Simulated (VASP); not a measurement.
CdTe: single point with PBE+D3(BJ)

The system is CdTe, a slab with vacuum.

```
Cd Te
1.0
     4.67955    0.00000    0.00000
    -2.33977    4.05261    0.00000
     0.00000    0.00000   18.55991
Cd Te
2 2
Direct
  0.33333 0.66667 0.27101
  0.88889 0.77778 0.53394
  0.66667 0.33333 0.24246
  0.55556 0.11111 0.50539
```

This cell differs from its parent crystal: layers slid over each other.

```json
{
 "Program": "VASP 6.6.1",
 "Task": "single point",
 "Functional": "PBE",
 "Dispersion": "D3(BJ)",
 "Potentials or basis": "VASP PAW PBE potentials, release 64 (Cd, Te)",
 "Cutoff": "400 eV",
 "k mesh": "6 × 6 × 1",
 "Occupations": "gaussian, width 0.05 eV",
 "Spin": "no spin polarisation",
 "Dipole correction": "yes",
 "Further INCAR settings": "ALGO = Normal; EDIFF = 1e-06; NBANDS = 26; NELMDL = -8"
}
```

```yaml
Largest_force: 0.091 eV/Å
Band_gap_on_the_k_mesh: 0.56 eV
Dispersion_energy_per_atom: -0.191 eV
```

Forces on the atoms (eV/Å):
```
Cd   0.000  0.005  0.088
Cd   0.000  0.007 -0.014
Te   0.000  0.020  0.011
Te   0.000 -0.032 -0.085
```

Levels at points of the mesh, in eV from the valence-band top:
| k point | band 14 | band 15 | band 16 | band 17 | band 18 | band 19 | band 20 | band 21 | band 22 | band 23 |
| --- | --- | --- | --- | --- | --- | --- | --- | --- | --- | --- |
| (0.00, 0.00, 0.00) | -1.28 | -0.74 | -0.74 | 0.00 | 0.00 | 0.56 | 1.30 | 3.37 | 4.61 | 4.63 |
| (0.50, 0.00, 0.00) | -3.69 | -1.83 | -1.16 | -1.07 | -0.29 | 1.75 | 2.59 | 2.80 | 3.66 | 5.49 |
| (0.00, 0.50, 0.00) | -3.69 | -1.83 | -1.12 | -1.08 | -0.33 | 1.79 | 2.52 | 2.83 | 3.68 | 5.53 |

It took 2.1 min on 1 thread of Intel Xeon 8481C (shared host), peak memory 0.39 GiB.

Caveat: the cell differs from its parent crystal (layers slid over each other); semilocal functionals underestimate gaps, and a narrow one can read as zero; spin-orbit coupling is left out, which moves the levels of the heavy elements.
